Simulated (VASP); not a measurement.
# Ta3BN3 in VASP: a series of runs

The runs below take Ta3BN3 through single point, with PBE.

All numbers are computed with VASP 6.6.1; they aren't measurements. Logs are shortened: lines on timing, memory, paths and dates and some standing lists are left out, and cuts for length are marked.

## 1. The cell of the first run

The structure is tetragonal, space group P4/mmm (No. 123). Conventional cell: a = 3.077 Å, b = 3.077 Å, c = 7.783 Å, α = 90.00°, β = 90.00°, γ = 90.00°. Ta (site symmetry 4/mmm) has 6 N at 2.18 to 2.23 Å within 2.9 Å. Within 2.9 Å of Ta (site symmetry 4mm) lie 5 N at 2.20 to 2.58 Å and 4 B at 2.54 Å and 1 Ta at 2.62 Å. Within 2.2 Å of B (site symmetry 4/mmm) lie 2 N at 1.67 Å. N (site symmetry 4mm) has 1 B at 1.67 Å and 5 Ta at 2.20 to 2.23 Å within 2.3 Å. N (site symmetry 4/mmm) has 6 Ta at 2.18 to 2.58 Å within 2.9 Å.

The cell was generated, and may not be a known phase.

## 2. Single point, PBE

The input, INCAR:

```
ALGO = Normal
EDIFF = 1E-6
ENCUT = 600
GGA = PE
GGA_COMPAT = F
ISIF = 2
ISMEAR = 0
LASPH = T
LCHARG = F
LREAL = F
LWAVE = F
NBANDS = 34
NELM = 120
PREC = Accurate
SIGMA = 0.15
```

The input, KPOINTS:

```
k-points
0
Gamma
  4 4 2
```

The input, POSCAR:

```
Ta3BN3
1.0
    3.0768018250      0.0000000000      0.0000000000
    0.0000000000      3.0768018250      0.0000000000
    0.0000000000      0.0000000000      7.7828347853
Ta B N
3 1 3
Direct
    0.0000000000      0.0000000000      0.0000000000
    0.5000000000      0.5000000000      0.6681102243
    0.5000000000      0.5000000000      0.3318897757
    0.0000000000      0.0000000000      0.5000000000
    0.0000000000      0.0000000000      0.7140689778
    0.0000000000      0.0000000000      0.2859310222
    0.5000000000      0.5000000000      0.0000000000
```

Potentials or basis: VASP PAW PBE potentials, release 64 (Ta_pv, B, N).

Started as:

```sh
$ cat potpaw_PBE.64/Ta_pv/POTCAR potpaw_PBE.64/B/POTCAR potpaw_PBE.64/N/POTCAR > POTCAR
$ mpirun -np 1 vasp_std > vasp.out
```

OUTCAR:

```text
EDIFF = 1E-6
   ENCUT = 600
   GGA = PE
   ISIF = 2
   ISMEAR = 0
   LASPH = T
   LREAL = F
   NELM = 120
   PREC = Accurate

 ion  position               nearest neighbor table
   1  0.000  0.000  0.000-   7 2.18   7 2.18   7 2.18   7 2.18   5 2.23   6 2.23   3 3.38   3 3.38
                             2 3.38   3 3.38   2 3.38   2 3.38   3 3.38   2 3.38
   2  0.500  0.500  0.668-   5 2.20   5 2.20   5 2.20   5 2.20   4 2.54   4 2.54   4 2.54   4 2.54
                             7 2.58   3 2.62   1 3.38   1 3.38   1 3.38   1 3.38
   3  0.500  0.500  0.332-   6 2.20   6 2.20   6 2.20   6 2.20   4 2.54   4 2.54   4 2.54   4 2.54
                             7 2.58   2 2.62   1 3.38   1 3.38   1 3.38   1 3.38
   4  0.000  0.000  0.500-   5 1.67   6 1.67   2 2.54   3 2.54   2 2.54   3 2.54   2 2.54   3 2.54
                             2 2.54   3 2.54
   5  0.000  0.000  0.714-   4 1.67   2 2.20   2 2.20   2 2.20   2 2.20   1 2.23
   6  0.000  0.000  0.286-   4 1.67   3 2.20   3 2.20   3 2.20   3 2.20   1 2.23
   7  0.500  0.500  0.000-   1 2.18   1 2.18   1 2.18   1 2.18   3 2.58   2 2.58

  LATTYP: Found a simple tetragonal cell.
 ALAT       =     3.0768018250
 C/A-ratio  =     2.5295209857

  Lattice vectors:

 A1 = (   3.0768018250,   0.0000000000,   0.0000000000)
 A2 = (   0.0000000000,   3.0768018250,   0.0000000000)
 A3 = (   0.0000000000,   0.0000000000,   7.7828347853)

Analysis of symmetry for initial positions (statically):
=====================================================================
 Subroutine PRICEL returns:
 Original cell was already a primitive cell.

 Routine SETGRP: Setting up the symmetry group for a
 simple tetragonal supercell.

 Subroutine GETGRP returns: Found 16 space group operations
 (whereof 16 operations were pure point group operations)
 out of a pool of 16 trial point group operations.

The static configuration has the point symmetry D_4h.

Analysis of symmetry for dynamics (positions and initial velocities):
=====================================================================
 Subroutine PRICEL returns:
 Original cell was already a primitive cell.

 Routine SETGRP: Setting up the symmetry group for a
 simple tetragonal supercell.

 Subroutine GETGRP returns: Found 16 space group operations
 (whereof 16 operations were pure point group operations)
 out of a pool of 16 trial point group operations.

The dynamic configuration has the point symmetry D_4h.

 Subroutine INISYM returns: Found 16 space group operations
 (whereof 16 operations are pure point group operations),
 and found     1 'primitive' translations

----------------------------------------------------------------------------------------

                                     Primitive cell

  volume of cell :      73.6778

  direct lattice vectors                    reciprocal lattice vectors
     3.076801825  0.000000000  0.000000000     0.325012808  0.000000000  0.000000000
     0.000000000  3.076801825  0.000000000     0.000000000  0.325012808  0.000000000
     0.000000000  0.000000000  7.782834785     0.000000000  0.000000000  0.128487887

  length of vectors
     3.076801825  3.076801825  7.782834785     0.325012808  0.325012808  0.128487887

  position of ions in fractional coordinates (direct lattice)
     0.000000000  0.000000000  0.000000000
     0.500000000  0.500000000  0.668110224
     0.500000000  0.500000000  0.331889776
     0.000000000  0.000000000  0.500000000
     0.000000000  0.000000000  0.714068978
     0.000000000  0.000000000  0.285931022
     0.500000000  0.500000000  0.000000000

  ion indices of the primitive-cell ions
   primitive index   ion index
                 1           1
                 2           2
                 3           3
                 4           4
                 5           5
                 6           6
                 7           7

----------------------------------------------------------------------------------------

 KPOINTS: k-points

Automatic generation of k-mesh.
 Grid dimensions read from file:
 generate k-points for:    4    4    2

 Generating k-lattice:

  Cartesian coordinates                     Fractional coordinates (reciprocal lattice)
     0.081253202  0.000000000  0.000000000     0.250000000  0.000000000  0.000000000
     0.000000000  0.081253202  0.000000000     0.000000000  0.250000000  0.000000000
     0.000000000  0.000000000  0.064243944     0.000000000  0.000000000  0.500000000

  Length of vectors
     0.081253202  0.081253202  0.064243944

  Shift w.r.t. Gamma in fractional coordinates (k-lattice)
     0.000000000  0.000000000  0.000000000

 Subroutine IBZKPT returns following result:
 ===========================================

 Found     12 irreducible k-points:

 Following reciprocal coordinates:
            Coordinates               Weight
  0.000000  0.000000  0.000000      1.000000
  0.250000  0.000000  0.000000      4.000000
  0.500000  0.000000  0.000000      2.000000
  0.250000  0.250000  0.000000      4.000000
  0.500000  0.250000  0.000000      4.000000
  0.500000  0.500000  0.000000      1.000000
  0.000000  0.000000  0.500000      1.000000
  0.250000  0.000000  0.500000      4.000000
  0.500000  0.000000  0.500000      2.000000
  0.250000  0.250000  0.500000      4.000000
  0.500000  0.250000  0.500000      4.000000
  0.500000  0.500000  0.500000      1.000000
   k-points           NKPTS =     12   k-points in BZ     NKDIM =     12   number of bands    NBANDS=     34
   number of dos      NEDOS =    301   number of ions     NIONS =      7
   total plane-waves  NPLWV =  50176
   dimension x,y,z NGX =    28 NGY =   28 NGZ =   64
   dimension x,y,z NGXF=    56 NGYF=   56 NGZF=  128
   ions per type =               3   1   3
   NGX,Y,Z   is equivalent  to a cutoff of  15.13, 15.13, 13.67 a.u.
   NGXF,Y,Z  is equivalent  to a cutoff of  30.26, 30.26, 27.34 a.u.
 SYSTEM =  unknown system
   PREC   = accura    normal or accurate (medium, high low for compatibility)
   ISTART =      0    job   : 0-new  1-cont  2-samecut
   ICHARG =      2    charge: 1-file 2-atom 10-const
   ISPIN  =      1    spin polarized calculation?
   LNONCOLLINEAR =      F non collinear calculations
   LSORBIT =      F    spin-orbit coupling
   LASPH  =      T    aspherical Exc in radial PAW
   ENCUT  =  600.0 eV  44.10 Ry    6.64 a.u.   6.15  6.15 15.54*2*pi/ulx,y,z
   NELM   =    120;   NELMIN=  2; NELMDL= -5     # of ELM steps
   EDIFF  = 0.1E-05   stopping-criterion for ELM
   LREAL  =      F    real-space projection
   EDIFFG = 0.1E-04   stopping-criterion for IOM
   NSW    =      0    number of steps for IOM
   IBRION =     -1    ionic relax: 0-MD 1-quasi-New 2-CG
   NFREE  =      0    steps in history (QN), initial steepest desc. (CG)
   ISIF   =      2    stress and relaxation
   ISYM   =      2    0-nonsym 1-usesym 2-fastsym
   POTIM  = 0.5000    time-step for ionic-motion
   TEBEG  =    0.0;   TEEND  =   0.0 temperature during run
   PSTRESS=    0.0 pullay stress
   NELECT =      51.0000    total number of electrons
   NUPDOWN=      -1.0000    fix difference up-down
   EMIN   =  10.00;   EMAX   =-10.00  energy-range for DOS
   EFERMI =   0.00;   METHOD = LEGACY
   ISMEAR =     0;   SIGMA  =   0.15  broadening in eV -4-tet -1-fermi 0-gaus
   EFERMI_NEDOS =   21; number of points for ismear=-14 and -15
   IALGO  =     38    algorithm
   IMIX   =      4    mixing-type and parameters
     AMIX     =   0.40;   BMIX     =  1.00
     AMIX_MAG =   1.60;   BMIX_MAG =  1.00
  volume/ion in A,a.u.               =      10.53        71.03
  Fermi-wavevector in a.u.,A,eV,Ry     =   1.448169  2.736643 28.534052  2.097194
  Thomas-Fermi vector in A             =   2.566041
   LORBIT       =      0    0 simple, 1 ext, 2 COOP (PROOUT), +10 PAW based schemes
   GGA     = PE    functional components
   LHFCALC =     F    Hartree Fock is set to
   AEXX    =    0.0000 exact exchange contribution
   IVDW    =     0    specifies the selected vdW correction
   LEPSILON=     F    determine dielectric tensor
   LRPA    =     F    only Hartree local field effects (RPA)
 non-spin polarized calculation
 Gauss-broadening in eV      SIGMA  =   0.15
  energy-cutoff  :      600.00
  volume of cell :       73.68
 maximum number of plane-waves:      2496
 NGX is ok and might be reduce to    28
   NGX = 13   NGY = 13   NGZ = 31

 number of electron      51.0000002 magnetization

 Free energy of the ion-electron system (eV)
  ---------------------------------------------------
  ext. energy  EPLUGINS =         0.00000000
  ---------------------------------------------------
  free energy    TOTEN  =       -70.16829066 eV

  energy without entropy =      -70.14857703  energy(sigma->0) =      -70.15843384

 E-fermi :   8.7632     XC(G=0): -13.0507

 val. band max:        8.7437787930   @ k =   0.2500   0.2500   0.5000
 cond. band min:       8.8636776456   @ k =   0.5000   0.0000   0.0000
 fundamental gap:      0.1198988526
 Fermi energy:         8.7632213434

 k-point     1 :       0.0000    0.0000    0.0000
  band No.  band energies     occupation
      1     -27.4467      2.00000
      2     -27.1429      2.00000
      3     -27.0090      2.00000
      4     -27.0090      2.00000
      5     -26.7807      2.00000
      6     -26.7807      2.00000
[... 26 lines left out ...]
     33      10.5767      0.00000
     34      11.5659      0.00000

 k-point     2 :       0.2500    0.0000    0.0000
  band No.  band energies     occupation
      1     -27.4311      2.00000
      2     -27.2871      2.00000
      3     -27.0823      2.00000
      4     -27.0607      2.00000
      5     -26.9751      2.00000
      6     -26.9343      2.00000
[... 26 lines left out ...]
     33      12.6174      0.00000
     34      12.6761      0.00000

 k-point     3 :       0.5000    0.0000    0.0000
  band No.  band energies     occupation
      1     -27.5174      2.00000
      2     -27.4451      2.00000
      3     -27.3284      2.00000
      4     -27.1368      2.00000
      5     -27.0558      2.00000
      6     -26.9408      2.00000
[... 26 lines left out ...]
     33      11.3521      0.00000
     34      11.9922      0.00000

 k-point     4 :       0.2500    0.2500    0.0000
  band No.  band energies     occupation
      1     -27.4042      2.00000
      2     -27.2564      2.00000
      3     -27.2100      2.00000
      4     -27.0549      2.00000
      5     -27.0286      2.00000
      6     -26.9876      2.00000
[... 26 lines left out ...]
     33      11.4343      0.00000
     34      11.9080      0.00000

 k-point     5 :       0.5000    0.2500    0.0000
  band No.  band energies     occupation
      1     -27.4593      2.00000
      2     -27.3918      2.00000
      3     -27.2817      2.00000
      4     -27.1556      2.00000
      5     -27.1117      2.00000
      6     -27.0392      2.00000
[... 26 lines left out ...]
     33      12.8876      0.00000
     34      13.5863      0.00000

 k-point     6 :       0.5000    0.5000    0.0000
  band No.  band energies     occupation
      1     -27.4076      2.00000
      2     -27.4076      2.00000
      3     -27.3386      2.00000
      4     -27.1878      2.00000
      5     -27.1878      2.00000
      6     -27.0853      2.00000
[... 26 lines left out ...]
     33      13.0206      0.00000
     34      13.2052      0.00000

 k-point     7 :       0.0000    0.0000    0.5000
  band No.  band energies     occupation
      1     -27.4841      2.00000
      2     -27.0834      2.00000
      3     -27.0075      2.00000
      4     -27.0075      2.00000
      5     -26.7862      2.00000
      6     -26.7862      2.00000
[... 26 lines left out ...]
     33      10.7798      0.00000
     34      10.8386      0.00000

 k-point     8 :       0.2500    0.0000    0.5000
  band No.  band energies     occupation
      1     -27.4528      2.00000
      2     -27.2624      2.00000
      3     -27.0966      2.00000
      4     -27.0272      2.00000
      5     -26.9743      2.00000
      6     -26.9515      2.00000
[... 26 lines left out ...]
     33      11.7495      0.00000
     34      12.8463      0.00000

 k-point     9 :       0.5000    0.0000    0.5000
  band No.  band energies     occupation
      1     -27.5036      2.00000
      2     -27.4807      2.00000
      3     -27.2258      2.00000
      4     -27.2038      2.00000
      5     -27.0787      2.00000
      6     -26.9408      2.00000
[... 26 lines left out ...]
     33      11.6275      0.00000
     34      11.6590      0.00000

 k-point    10 :       0.2500    0.2500    0.5000
  band No.  band energies     occupation
      1     -27.4172      2.00000
      2     -27.2326      2.00000
      3     -27.2069      2.00000
      4     -27.0739      2.00000
      5     -27.0026      2.00000
      6     -26.9978      2.00000
[... 26 lines left out ...]
     33      11.3788      0.00000
     34      11.5310      0.00000

 k-point    11 :       0.5000    0.2500    0.5000
  band No.  band energies     occupation
      1     -27.4512      2.00000
      2     -27.4130      2.00000
      3     -27.2123      2.00000
      4     -27.2012      2.00000
      5     -27.1144      2.00000
      6     -27.0498      2.00000
[... 26 lines left out ...]
     33      12.2625      0.00000
     34      12.8284      0.00000

 k-point    12 :       0.5000    0.5000    0.5000
  band No.  band energies     occupation
      1     -27.4022      2.00000
      2     -27.4022      2.00000
      3     -27.3386      2.00000
      4     -27.2041      2.00000
      5     -27.2041      2.00000
      6     -27.0745      2.00000
[... 26 lines left out ...]
     33      12.7990      0.00000
     34      13.0269      0.00000

------------------------ aborting loop because EDIFF is reached ----------------------------------------

  FORCE on cell =-STRESS in cart. coord.  units (eV):
  Direction    XX          YY          ZZ          XY          YZ          ZX
  --------------------------------------------------------------------------------------
  -------------------------------------------------------------------------------------
  Total        0.0784993      0.0784993     -0.0355023      0.0000000      0.0000000      0.0000000
  in kB        1.7070246      1.7070246     -0.7720222      0.0000000      0.0000000      0.0000000
  external PRESSURE =       0.8806757 kB  Pullay stress =       0.0000000 kB

 VOLUME and BASIS-vectors are now :
 -----------------------------------------------------------------------------
  energy-cutoff  :      600.00
  volume of cell :       73.68
      direct lattice vectors                 reciprocal lattice vectors
     3.076801825  0.000000000  0.000000000     0.325012808  0.000000000  0.000000000
     0.000000000  3.076801825  0.000000000     0.000000000  0.325012808  0.000000000
     0.000000000  0.000000000  7.782834785     0.000000000  0.000000000  0.128487887

 POSITION                                       TOTAL-FORCE (eV/Angst)
 -----------------------------------------------------------------------------------
      0.00000      0.00000      0.00000         0.000000      0.000000      0.000000
      1.53840      1.53840      5.19979         0.000000     -0.000000     -0.058779
      1.53840      1.53840      2.58304         0.000000     -0.000000      0.058779
      0.00000      0.00000      3.89142         0.000000      0.000000      0.000000
      0.00000      0.00000      5.55748         0.000000      0.000000      0.002572
      0.00000      0.00000      2.22535        -0.000000      0.000000     -0.002572
      1.53840      1.53840      0.00000         0.000000      0.000000      0.000000
 -----------------------------------------------------------------------------------
    total drift:                                0.000000      0.000000      0.000000

  FREE ENERGIE OF THE ION-ELECTRON SYSTEM (eV)
  ---------------------------------------------------
  free  energy   TOTEN  =       -70.1682906606 eV

  energy  without entropy=      -70.1485770276  energy(sigma->0) =      -70.15843384
```

Wall time 42 s (1 thread of Intel Xeon (Emerald Rapids), shared host); peak memory 0.23 GiB.

Results:

```
Free energy            : -70.1683 eV
Pressure               : 0.1 GPa
Largest force          : 0.059 eV/Å
Band gap on the k mesh : zero (an odd number of electrons rules out a gap without spin polarisation)
```

Forces in eV/Å, atoms in the order of the input:
```
Ta   0.000  0.000  0.000
Ta   0.000  0.000 -0.059
Ta   0.000  0.000  0.059
B    0.000  0.000  0.000
N    0.000  0.000  0.003
N    0.000  0.000 -0.003
N    0.000  0.000  0.000
```

Levels at points of the mesh, in eV from the Fermi level:
```tsv
k point	band 23	band 24	band 25	band 26	band 27	band 28	band 29	band 30
(0.00, 0.00, 0.00)	-3.52	-3.42	-3.30	-2.00	-2.00	0.84	0.84	1.01
(0.50, 0.00, 0.00)	-2.54	-0.22	0.10	1.32	1.77	1.93	1.97	2.35
(0.50, 0.50, 0.00)	-4.11	-1.76	-1.49	-1.49	0.67	1.90	1.90	3.95
(0.00, 0.00, 0.50)	-3.26	-2.83	-2.50	-2.50	-2.04	1.17	1.28	1.51
(0.50, 0.00, 0.50)	-1.27	-0.06	0.62	1.49	1.80	1.81	2.34	2.42
(0.50, 0.50, 0.50)	-4.41	-0.57	-0.57	-0.35	0.88	0.88	2.34	3.35
```

Caveat: the k points lie up to 0.51 Å⁻¹ apart, too coarse for converged energies and pressures of a metal; spin-orbit coupling is left out, which moves the levels of the heavy elements; an odd number of electrons without spin polarisation forces a metal; a magnetic or distorted state may lie lower.

(Part 1 of 2 ends here.)

The gap in the log of VASP goes by the Fermi energy; the results here count the filled bands.